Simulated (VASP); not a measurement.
# BN in VASP: further runs, part 2 of 2

VASP 6.6.1. The steps go on from the part before.

### Step 4. Single point, PBE+D3(BJ)

The input, INCAR:

```
PREC = Accurate ; ENCUT = 520
EDIFF = 1E-7 ; ISMEAR = 0
SIGMA = 0.05 ; LREAL = F
LASPH = T ; NELM = 80
ALGO = Normal ; ISIF = 2
LWAVE = F ; LCHARG = T
LDIPOL = T ; IDIPOL = 3
DIPOL = 0.5 0.5 0.500 ; GGA = PE
IVDW = 12 ; LELF = T
LVHAR = T ; LVACPOTAV = T
NBANDS = 26
```

The input, KPOINTS:

```
regular mesh
0
Gamma
  12 12 1
```

The input, POSCAR:

```
BN
1.0
    2.5051851807      0.0000000000      0.0000000000
    1.2500915888      2.1709960408      0.0000000000
    0.0000000000      0.0000000000     25.0184465684
B N
4 4
Direct
    0.4998931263      0.4998931263      0.2997788044
    0.9998931263      0.9998931263      0.4332596015
    0.4998931263      0.4998931263      0.5667403985
    0.9998931263      0.9998931263      0.7002211956
    0.8334068837      0.8334068837      0.2997788044
    0.3334068837      0.3334068837      0.4332596015
    0.8334068837      0.8334068837      0.5667403985
    0.3334068837      0.3334068837      0.7002211956
```

Potentials or basis: VASP PAW PBE potentials, release 64 (B, N).

Command:

```console
> cat potpaw_PBE.64/B/POTCAR potpaw_PBE.64/N/POTCAR > POTCAR
> mpirun -np 1 vasp_std > vasp.out
```

OUTCAR:

```text
PREC = Accurate
   ENCUT = 520
   EDIFF = 1E-7
   ISMEAR = 0
   LREAL = F
   LASPH = T
   NELM = 80
   ISIF = 2
   GGA = PE
   IVDW = 12
 IVDW          = 12

 ion  position               nearest neighbor table
   1  0.500  0.500  0.300-   5 1.45   5 1.45   5 1.45
   2  1.000  1.000  0.433-   6 1.45   6 1.45   6 1.45
   3  0.500  0.500  0.567-   7 1.45   7 1.45   7 1.45
   4  1.000  1.000  0.700-   8 1.45   8 1.45   8 1.45
   5  0.833  0.833  0.300-   1 1.45   1 1.45   1 1.45
   6  0.333  0.333  0.433-   2 1.45   2 1.45   2 1.45
   7  0.833  0.833  0.567-   3 1.45   3 1.45   3 1.45
   8  0.333  0.333  0.700-   4 1.45   4 1.45   4 1.45

  LATTYP: Found a base centered orthorhombic cell.
 ALAT       =     2.5076849351
 B/A-ratio  =     1.7297483270
 C/A-ratio  =     9.9767104784

  Lattice vectors:

 A1 = (  -1.2500915888,  -2.1709960408,   0.0000000000)
 A2 = (   2.5051851807,   0.0000000000,   0.0000000000)
 A3 = (   0.0000000000,   0.0000000000,  25.0184465684)

Analysis of symmetry for initial positions (statically):
=====================================================================
 Subroutine PRICEL returns:
 Original cell was already a primitive cell.
[... 200 lines left out ...]
      4     -19.0748      2.00000
      5      -7.5536      2.00000
      6      -7.0875      2.00000
[... 685 lines left out ...]
     25      11.5294      0.00000
     26      11.5370      0.00000

 [... further k-points ...]

------------------------ aborting loop because EDIFF is reached ----------------------------------------

 Edisp (eV)   -0.98085

 E8    (eV) :    -0.2945

  FORCE on cell =-STRESS in cart. coord.  units (eV):
  Direction    XX          YY          ZZ          XY          YZ          ZX
  --------------------------------------------------------------------------------------
  -------------------------------------------------------------------------------------
  Total       0.24860     0.20235    -0.02494     0.04016     0.00000     0.00000
  in kB       2.92718     2.38263    -0.29369     0.47284     0.00000     0.00000
  external pressure =        1.67 kB  Pullay stress =        0.00 kB

 VOLUME and BASIS-vectors are now :
 -----------------------------------------------------------------------------
  energy-cutoff  :      520.00
  volume of cell :      136.07
      direct lattice vectors                 reciprocal lattice vectors
     2.505185181  0.000000000  0.000000000     0.399172088 -0.229849185  0.000000000
     1.250091589  2.170996041  0.000000000     0.000000000  0.460618067  0.000000000
     0.000000000  0.000000000 25.018446568     0.000000000  0.000000000  0.039970507

 POSITION                                       TOTAL-FORCE (eV/Angst)
 -----------------------------------------------------------------------------------
      1.87724      1.08527      7.50000         0.006718      0.003884      0.014716
      3.75488      2.17076     10.83948        -0.000130     -0.000075      0.002595
      1.87724      1.08527     14.17896        -0.000130     -0.000075     -0.002595
      3.75488      2.17076     17.51845         0.006718      0.003884     -0.014716
      3.12967      1.80932      7.50000        -0.006647     -0.003843     -0.021517
      1.25204      0.72383     10.83948         0.000058      0.000034      0.001943
      3.12967      1.80932     14.17896         0.000058      0.000034     -0.001943
      1.25204      0.72383     17.51845        -0.006647     -0.003843      0.021517
 -----------------------------------------------------------------------------------
    total drift:                                0.000083      0.000048      0.000001

  FREE ENERGIE OF THE ION-ELECTRON SYSTEM (eV)
  ---------------------------------------------------
  free  energy   TOTEN  =       -71.3080649235 eV

  energy  without entropy=      -71.3080649235  energy(sigma->0) =      -71.30806492

 vacuum level on the upper side and lower side of the slab         4.309         4.309
```

OSZICAR:

```text
N       E                     dE             d eps       ncg     rms          rms(c)
DAV:   1     0.210224094949E+03    0.21022E+03   -0.14428E+04  2236   0.105E+03
DAV:   2    -0.563893439622E+02   -0.26661E+03   -0.24722E+03  3180   0.262E+02
DAV:   3    -0.771113579668E+02   -0.20722E+02   -0.20535E+02  2976   0.781E+01
[... 16 lines left out ...]
DAV:  20    -0.703272176994E+02   -0.50207E-05   -0.12804E-07  2148   0.148E-03    0.429E-04
DAV:  21    -0.703272184198E+02   -0.72046E-06   -0.10087E-08  2038   0.503E-04    0.202E-04
DAV:  22    -0.703272188068E+02   -0.38696E-06   -0.92881E-09  1840   0.494E-04    0.599E-05
DAV:  23    -0.703272189071E+02   -0.10032E-06   -0.31621E-09  1890   0.333E-04    0.461E-05
DAV:  24    -0.703272189121E+02   -0.49627E-08   -0.51483E-10  2014   0.141E-04
   1 F= -.71308065E+02 E0= -.71308065E+02  d E =-.583817E-16
```

stdout:

```text
POSCAR found type information on POSCAR B N
 POSCAR found :  2 types and       8 ions
 scaLAPACK will be used
 LDA part: xc-table for (Slater+PW92), standard interpolation
 POSCAR, INCAR and KPOINTS ok, starting setup
 FFT: planning ... GRIDC
 FFT: planning ... GRID_SOFT
 FFT: planning ... GRID
 WAVECAR not read
 entering main loop
 -----------------------------------------------------------------------------
|                                                                             |
|           W    W    AA    RRRRR   N    N  II  N    N   GGGG   !!!           |
|           W    W   A  A   R    R  NN   N  II  NN   N  G    G  !!!           |
|           W    W  A    A  R    R  N N  N  II  N N  N  G       !!!           |
|           W WW W  AAAAAA  RRRRR   N  N N  II  N  N N  G  GGG   !            |
|           WW  WW  A    A  R   R   N   NN  II  N   NN  G    G                |
|           W    W  A    A  R    R  N    N  II  N    N   GGGG   !!!           |
|                                                                             |
|     Did not find any points to average over, which means that no vacuum     |
|     field-free region was found. Please increase the size of  your cell     |
|     in the dimension of the dipole correction to obtain accurate            |
|     workfunction values.                                                    |
|                                                                             |
 -----------------------------------------------------------------------------
```

Run time: 2.9 min. Hardware: 1 thread of Intel Xeon Platinum 8375C at 2.90GHz (Ice Lake), shared host; peak memory 0.32 GiB.

Results:

```yaml
Free_energy: -71.3081 eV
Largest_force: 0.023 eV/Å
Band_gap_on_the_k_mesh: 3.84 eV (least direct gap 4.23 eV)
Dispersion_energy_per_atom: -0.123 eV
```

Forces on the atoms (eV/Å):
```
B    0.007  0.004  0.015
B    0.000  0.000  0.003
B    0.000  0.000 -0.003
B    0.007  0.004 -0.015
N   -0.007 -0.004 -0.022
N    0.000  0.000  0.002
N    0.000  0.000 -0.002
N   -0.007 -0.004  0.022
```

### Step 5. Single point, PBE+D3(BJ)

The input, INCAR:

```
SYSTEM = BN
ALGO = Normal ; DIPOL = 0.5 0.5 0.500
EDIFF = 1E-6 ; ENCUT = 520
GGA = PE ; IDIPOL = 3
ISIF = 2 ; ISMEAR = 0
IVDW = 12 ; LASPH = .True.
LCHARG = .True. ; LDIPOL = .True.
LELF = .True. ; LREAL = .False.
LVACPOTAV = .True. ; LVHAR = .True.
LWAVE = .False. ; NBANDS = 26
NELM = 80 ; PREC = Accurate
SIGMA = 1.5
```

The input, KPOINTS:

```
k-points
0
Gamma
  12 12 1
  0 0 0
```

POSCAR is that of step 4.

Potentials or basis: VASP PAW PBE potentials, release 64 (B, N).

Command:

```console
> cat potpaw_PBE.64/B/POTCAR potpaw_PBE.64/N/POTCAR > POTCAR
> mpirun -np 1 vasp_std > vasp.out
```

OUTCAR:

```text
SYSTEM = BN
   EDIFF = 1E-6
   ENCUT = 520
   GGA = PE
   ISIF = 2
   ISMEAR = 0
   IVDW = 12
   LASPH = .True.
   LREAL = .False.
   NELM = 80
   PREC = Accurate
 IVDW          = 12

 ion  position               nearest neighbor table
   1  0.500  0.500  0.300-   5 1.45   5 1.45   5 1.45
   2  1.000  1.000  0.433-   6 1.45   6 1.45   6 1.45
   3  0.500  0.500  0.567-   7 1.45   7 1.45   7 1.45
   4  1.000  1.000  0.700-   8 1.45   8 1.45   8 1.45
   5  0.833  0.833  0.300-   1 1.45   1 1.45   1 1.45
   6  0.333  0.333  0.433-   2 1.45   2 1.45   2 1.45
   7  0.833  0.833  0.567-   3 1.45   3 1.45   3 1.45
   8  0.333  0.333  0.700-   4 1.45   4 1.45   4 1.45

  LATTYP: Found a base centered orthorhombic cell.
 ALAT       =     2.5076849351
 B/A-ratio  =     1.7297483270
 C/A-ratio  =     9.9767104784

  Lattice vectors:

 A1 = (  -1.2500915888,  -2.1709960408,   0.0000000000)
 A2 = (   2.5051851807,   0.0000000000,   0.0000000000)
 A3 = (   0.0000000000,   0.0000000000,  25.0184465684)

Analysis of symmetry for initial positions (statically):
=====================================================================
 Subroutine PRICEL returns:
 Original cell was already a primitive cell.

 Routine SETGRP: Setting up the symmetry group for a
 base centered orthorhombic supercell.

 Subroutine GETGRP returns: Found  4 space group operations
 (whereof  2 operations were pure point group operations)
 out of a pool of  8 trial point group operations.

The static configuration has the point symmetry C_1h.
 The point group associated with its full space group is C_2v.

Analysis of symmetry for dynamics (positions and initial velocities):
=====================================================================
 Subroutine PRICEL returns:
 Original cell was already a primitive cell.

 Routine SETGRP: Setting up the symmetry group for a
 base centered orthorhombic supercell.

[... 146 lines left out ...]
   LEPSILON=     F    determine dielectric tensor
   LRPA    =     F    only Hartree local field effects (RPA)
 non-spin polarized calculation
 Gauss-broadening in eV      SIGMA  =   1.50
  energy-cutoff  :      520.00
  volume of cell :      136.07
 maximum number of plane-waves:      3713
   NGX =  9   NGY =  9   NGZ = 93

 dipolmoment           0.000000      0.000000     -0.000000 electrons x Angstroem

 number of electron      31.9999998 magnetization

 dipolmoment           0.000000      0.000000      0.000000 electrons x Angstroem

 Free energy of the ion-electron system (eV)
  ---------------------------------------------------
  ext. energy  EPLUGINS =         0.00000000
  ---------------------------------------------------
  free energy    TOTEN  =       -70.33784187 eV

  energy without entropy =      -70.25052354  energy(sigma->0) =      -70.29418270

 E-fermi :   0.6184     XC(G=0):  -5.7595

 val. band max:       -1.4489268496   @ k =  -0.3333   0.3333   0.0000
 cond. band min:       2.3968279878   @ k =   0.5000   0.5000   0.0000
 fundamental gap:      3.8457548375
 Fermi energy:         0.6184477863

 k-point     1 :       0.0000    0.0000    0.0000
  band No.  band energies     occupation
      1     -19.3094      2.00000
      2     -19.2364      2.00000
      3     -19.1493      2.00000
      4     -19.0824      2.00000
      5      -7.5598      2.00000
      6      -7.0968      2.00000
[... 685 lines left out ...]
     25      11.5096      0.00000
     26      11.5167      0.00000

 [... further k-points ...]

------------------------ aborting loop because EDIFF is reached ----------------------------------------

 Edisp (eV)   -0.98085

 E8    (eV) :    -0.2945

  FORCE on cell =-STRESS in cart. coord.  units (eV):
  Direction    XX          YY          ZZ          XY          YZ          ZX
  --------------------------------------------------------------------------------------
  -------------------------------------------------------------------------------------
  Total       0.31817     0.26385    -0.04649     0.04717     0.00000     0.00000
  in kB       3.74640     3.10674    -0.54741     0.55544     0.00000     0.00000
  external pressure =        2.10 kB  Pullay stress =        0.00 kB

 VOLUME and BASIS-vectors are now :
 -----------------------------------------------------------------------------
  energy-cutoff  :      520.00
  volume of cell :      136.07
      direct lattice vectors                 reciprocal lattice vectors
     2.505185181  0.000000000  0.000000000     0.399172088 -0.229849185  0.000000000
     1.250091589  2.170996041  0.000000000     0.000000000  0.460618067  0.000000000
     0.000000000  0.000000000 25.018446568     0.000000000  0.000000000  0.039970507

 POSITION                                       TOTAL-FORCE (eV/Angst)
 -----------------------------------------------------------------------------------
      1.87724      1.08527      7.50000         0.010340      0.005978      0.017349
      3.75488      2.17076     10.83948         0.007509      0.004341      0.003656
      1.87724      1.08527     14.17896         0.007509      0.004341     -0.003656
      3.75488      2.17076     17.51845         0.010340      0.005978     -0.017349
      3.12967      1.80932      7.50000        -0.010305     -0.005957     -0.022184
      1.25204      0.72383     10.83948        -0.007545     -0.004362      0.001133
      3.12967      1.80932     14.17896        -0.007545     -0.004362     -0.001133
      1.25204      0.72383     17.51845        -0.010305     -0.005957      0.022184
 -----------------------------------------------------------------------------------
    total drift:                                0.000076      0.000044      0.000001

  FREE ENERGIE OF THE ION-ELECTRON SYSTEM (eV)
  ---------------------------------------------------
  free  energy   TOTEN  =       -71.3186878782 eV

  energy  without entropy=      -71.2313695532  energy(sigma->0) =      -71.27502872

 vacuum level on the upper side and lower side of the slab         4.315         4.315
```

stdout:

```text
POSCAR found type information on POSCAR B N
 POSCAR found :  2 types and       8 ions
 scaLAPACK will be used
 LDA part: xc-table for (Slater+PW92), standard interpolation
 POSCAR, INCAR and KPOINTS ok, starting setup
 FFT: planning ... GRIDC
 FFT: planning ... GRID_SOFT
 FFT: planning ... GRID
 WAVECAR not read
 entering main loop
 -----------------------------------------------------------------------------
|                                                                             |
|           W    W    AA    RRRRR   N    N  II  N    N   GGGG   !!!           |
|           W    W   A  A   R    R  NN   N  II  NN   N  G    G  !!!           |
|           W    W  A    A  R    R  N N  N  II  N N  N  G       !!!           |
|           W WW W  AAAAAA  RRRRR   N  N N  II  N  N N  G  GGG   !            |
|           WW  WW  A    A  R   R   N   NN  II  N   NN  G    G                |
|           W    W  A    A  R    R  N    N  II  N    N   GGGG   !!!           |
|                                                                             |
|     Did not find any points to average over, which means that no vacuum     |
|     field-free region was found. Please increase the size of  your cell     |
|     in the dimension of the dipole correction to obtain accurate            |
|     workfunction values.                                                    |
|                                                                             |
 -----------------------------------------------------------------------------
```

It took 2.8 min on 1 thread of Intel Xeon Platinum 8375C at 2.90GHz (Ice Lake), shared host; peak memory 0.32 GiB.

What came out:

```yaml
Free_energy: -71.3187 eV
Largest_force: 0.025 eV/Å
Band_gap_on_the_k_mesh: 3.85 eV (least direct gap 4.24 eV)
Dispersion_energy_per_atom: -0.123 eV
```

Forces in eV/Å, atoms in the order of the input:
```
B    0.010  0.006  0.017
B    0.008  0.004  0.004
B    0.008  0.004 -0.004
B    0.010  0.006 -0.017
N   -0.010 -0.006 -0.022
N   -0.008 -0.004  0.001
N   -0.008 -0.004 -0.001
N   -0.010 -0.006  0.022
```

Caveat: so wide a smearing shifts energies and pressures.

### Step 6. Summary

| cell | smearing | gap on the mesh (eV) | largest force (eV/Å) |
| --- | --- | --- | --- |
| as given, atomic positions A | gaussian 0.05 eV | 3.84 | 0.02 |
| as given, atomic positions B | gaussian 0.05 eV | 3.85 | 0.01 |
| as given, atomic positions A | gaussian 1.5 eV | 3.85 | 0.03 |

Alike in all rows: task single point; level PBE+D3(BJ); potentials or basis VASP PAW PBE potentials, release 64 (B, N); no spin polarisation; k mesh 12 × 12 × 1; cutoff (eV) 520.

Caveats: so wide a smearing shifts energies and pressures (at least some runs).

Absolute energies hang on the potentials; compare differences alone.
